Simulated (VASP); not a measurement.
Write the native input for VASP 6.6.1 that does the following.

```yaml
Task: single point
Functional: PBE
Potentials_or_basis: VASP PAW PBE potentials, release 64 (I)
Cutoff: 500 eV
k_mesh: 15 × 15 × 15
Occupations: fermi-dirac, width 0.08 eV
Spin: no spin polarisation
Dipole_correction: no
Further_INCAR_settings: ALGO = Normal; EDIFF = 1e-06; NBANDS = 10
```

The structure of I lies in POSCAR:

```
I
1.0
    0.0000000000      2.2975855856      2.2975855856
    2.2975855856      0.0000000000      2.2975855856
    2.2975855856      2.2975855856      0.0000000000
I
1
Direct
    0.0000000000      0.0000000000      0.0000000000
```

One way to write it, as run:

INCAR

```
SYSTEM = I
  ALGO = Normal
  EDIFF = 1E-6
  ENCUT = 500
  GGA = PE
  GGA_COMPAT = .FALSE.
  ISIF = 2
  ISMEAR = -1
  LASPH = .TRUE.
  LCHARG = .FALSE.
  LREAL = .FALSE.
  LWAVE = .FALSE.
  NBANDS = 10
  NELM = 120
  PREC = Accurate
  SIGMA = 0.08
```

KPOINTS

```
k-points
0
G
  15 15 15
  0 0 0
```

Potentials or basis: VASP PAW PBE potentials, release 64 (I).

Launch:

```console
$ cat potpaw_PBE.64/I/POTCAR > POTCAR
$ mpirun -np 1 vasp_std > vasp.out
```

Results of the run:

```json
{"Pressure": "22.9 GPa", "Band gap on the k mesh": "zero (an odd number of electrons rules out a gap without spin polarisation)"}
```

Caveat: the cell stands under pressure; spin-orbit coupling is left out, which moves the levels of the heavy elements; an odd number of electrons without spin polarisation forces a metal; a magnetic or distorted state may lie lower.

Run time: 20 s on 1 thread of Intel(R) Xeon(R) Processor (Emerald Rapids), with other jobs on the host, peak memory 0.15 GiB.
